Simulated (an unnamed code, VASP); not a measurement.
# SiAs3 in VASP and in the unnamed code

The input INCAR:

```
PREC = Accurate
ENCUT = 600
EDIFF = 1E-6
ISMEAR = 0
SIGMA = 0.1
LREAL = F
LASPH = T
NELM = 100
ALGO = Normal
ISIF = 3
LWAVE = F
LCHARG = F
GGA = PE
IBRION = 2
NSW = 100
EDIFFG = -0.01
```

The input KPOINTS:

```
regular mesh
0
Gamma
  8 8 8
```

The input POSCAR:

```
SiAs3
1.0
    0.0000000000      4.4791367185      4.4791367185
    4.4791367185      0.0000000000      4.4791367185
    4.4791367185      4.4791367185      0.0000000000
Si As
2 6
Direct
    0.5000000000      0.5000000000      0.5000000000
    0.2500000000      0.2500000000      0.2500000000
    0.2195230500      0.7804769500      0.7804769500
    0.7804769500      0.2195230500      0.2195230500
    0.7804769500      0.7804769500      0.2195230500
    0.2195230500      0.2195230500      0.7804769500
    0.2195230500      0.7804769500      0.2195230500
    0.7804769500      0.2195230500      0.7804769500
```

Input for the unnamed code:

```yaml
crystal:
  lattice:
    - [0.0, 4.4791367185, 4.4791367185]
    - [4.4791367185, 0.0, 4.4791367185]
    - [4.4791367185, 4.4791367185, 0.0]
  atoms:
    - { symbol: Si, position: [0.5, 0.5, 0.5] }
    - { symbol: Si, position: [0.25, 0.25, 0.25] }
    - { symbol: As, position: [0.21952305, 0.78047695, 0.78047695] }
    - { symbol: As, position: [0.78047695, 0.21952305, 0.21952305] }
    - { symbol: As, position: [0.78047695, 0.78047695, 0.21952305] }
    - { symbol: As, position: [0.21952305, 0.21952305, 0.78047695] }
    - { symbol: As, position: [0.21952305, 0.78047695, 0.21952305] }
    - { symbol: As, position: [0.78047695, 0.21952305, 0.78047695] }
basis:
  ecutwfc: 420
kpoints:
  mp_grid: { grid: [8, 8, 8] }
hamiltonian:
  xc: pbe
scf:
  occupations: { method: gaussian, width: 0.1 }
output:
  forces: true
  stress: true
  eigenvalues: true
  write_density: true
  write_potential: true
  elf: true
  volumetric_format: npy
relax:
  adjacent_minimum: "off"
  f_tol: 0.01
  max_steps: 80
  cell: { stress_tol: 0.05 }
```

Alike in both runs: task relaxation of cell and atoms; functional PBE; k mesh 8 × 8 × 8; occupations gaussian, width 0.1 eV; no spin polarisation.

```csv
,VASP,unnamed code
version,VASP 6.6.1,unnamed code
potentials or method,"VASP PAW PBE potentials, release 64 (Si, As)","scalar-relativistic, plane waves, PAW"
plane-wave cutoff (eV),600,420
valence electrons in the cell,38,98
```

```tsv
	VASP	unnamed code	unnamed code less VASP
gap on the k mesh at the Fermi level, each at its own relaxed structure (eV)	none	none	-
relaxed volume (Å³/atom)	22.38	22.34	-0.039
relaxed length of the cell vector where the two differ most in proportion (Å)	6.326	6.322	-0.0037
```

A gap of «none» marks a metal or a gap that the smearing closes. VASP's potentials hold 38 valence electrons a cell and the unnamed code's 98, so a difference there can come from the potentials and not from the codes.

Cost of the runs:

- unnamed code: 230 s of wall time on 1 thread of an Intel Xeon at 2.5 GHz (Skylake/Cascade Lake), started by `dft run input.yaml --threads 1 --pin off --max-ram 2560MiB --backend cpu --events-out ev --progress --plain --runs-dir out`.

Each run was timed once on a host shared with other jobs, which can slow it. The unnamed code's time covers its whole relaxation, of 5 steps. The unnamed code was a development build. These times show the scale of the cost.
